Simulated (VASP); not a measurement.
**LaS3: single point with PBE**

Crystal: LaS3.

```xyz
4
Lattice="4.3982 0.0000 0.0000 -2.1991 3.8090 0.0000 0.0000 0.0000 6.7832" Properties=species:S:1:pos:R:3 pbc="T T T"
La    0.0000    0.0000    3.3916
S     0.0000    2.5393    0.0000
S     2.1991    1.2697    0.0000
S     0.0000    0.0000    0.0000
```

The cell was generated, and may not be a known phase.

| Quantity | Value |
| --- | --- |
| Program | VASP 6.6.1 |
| Task | single point |
| Functional | PBE |
| Potentials or basis | VASP PAW PBE potentials, release 64 (La, S) |
| Cutoff | 520 eV |
| k mesh | 6 × 6 × 4 |
| Occupations | gaussian, width 0.1 eV |
| Spin | no spin polarisation |

```json
{
 "Pressure": "-1.6 GPa",
 "Band gap on the k mesh": "zero (an odd number of electrons rules out a gap without spin polarisation)"
}
```

Stress tensor (GPa, compression positive):
```
  2.79   0.00   0.00
  0.00   2.79   0.00
  0.00   0.00 -10.45
```

Levels at points of the mesh, in eV from the Fermi level:
```tsv
k point	band 11	band 12	band 13	band 14	band 15	band 16	band 17	band 18	band 19	band 20
(0.00, 0.00, 0.00)	-5.89	-5.89	-2.01	-1.21	-0.65	0.33	0.45	0.45	0.52	0.52
(0.50, 0.00, 0.00)	-2.18	-2.12	-1.68	-0.81	0.10	0.21	0.38	0.44	0.47	0.52
(0.00, 0.00, 0.50)	-5.88	-5.88	-2.07	-0.73	-0.70	0.38	0.39	0.46	0.46	0.50
(0.50, 0.00, 0.50)	-2.19	-2.11	-2.02	-0.24	0.11	0.20	0.27	0.37	0.40	0.42
```

It took 2.2 min on 1 thread of Oxide Virtual Turin-like Processor, on a shared host, peak memory 0.24 GiB.

Caveat: the stress differs along the axes, from -10 to 3 GPa; spin-orbit coupling is left out, which moves the levels of the heavy elements; an odd number of electrons without spin polarisation forces a metal; a magnetic or distorted state may lie lower.
